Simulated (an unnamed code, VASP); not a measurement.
TaN: VASP beside the unnamed code

```
Ta N
1.0
    -0.21874    2.18744    2.12904
     1.96870    0.00000    1.91029
     2.18744    2.18744   -0.21874
Ta N
1 1
Direct
  0.50000 0.50000 0.50000
  0.00000 0.00000 0.00000
```

Change from the starting cell: engineering shear strain xz -0.2000, normal strain along z -0.0267.

Alike in both runs: task single point; functional PBEsol; k mesh 18 × 18 × 18; occupations gaussian, width 0.15 eV; no spin polarisation.

|  | VASP | unnamed code |
| --- | --- | --- |
| version | VASP 6.6.1 | unnamed code |
| potentials or method | VASP PAW PBE potentials, release 64 (Ta_pv, N) | scalar-relativistic, plane waves, PAW |
| plane-wave cutoff (eV) | 520 | 520 |
| valence electrons in the cell | 16 | 18 |

The unnamed code gave:

```
gap on the k mesh at the Fermi level (eV)                     : none
pressure (GPa)                                                : 16.1
traceless stress, the component that is largest in VASP (GPa) : 18.39
```

Q: What did VASP give for the same quantities?

A: gap on the k mesh at the Fermi level (eV): none; pressure (GPa): 17.6; traceless stress, the component that is largest in VASP (GPa): 18.63.

VASP's potentials were made for PBE, not for PBEsol, and the unnamed code warns of the same on its side. A gap of «none» marks a metal or a gap that the smearing closes. The functional is the same, so the differences come from potentials, cutoffs and numerics. VASP's potentials hold 16 valence electrons a cell and the unnamed code's 18, so a difference there can come from the potentials and not from the codes.

Spin-orbit coupling is off throughout.

How long it took:

|  | VASP | unnamed code |
| --- | --- | --- |
| wall time | not given | 9.3 s |
| run on | 1 core | 1 thread |
| processor | AMD EPYC 9R45 (Zen 5) | AMD EPYC 9R45 (Zen 5) |
| launch command | `mpirun -np 1 vasp_std > vasp.out` | `dft run input.yaml --threads 1 --pin off --max-ram 2048MiB --backend cpu --events-out ev --progress --plain --runs-dir out` |

Each run was timed once on a shared host, so it is rough. A run may also have computed things that aren't shown. The unnamed code was a development build.
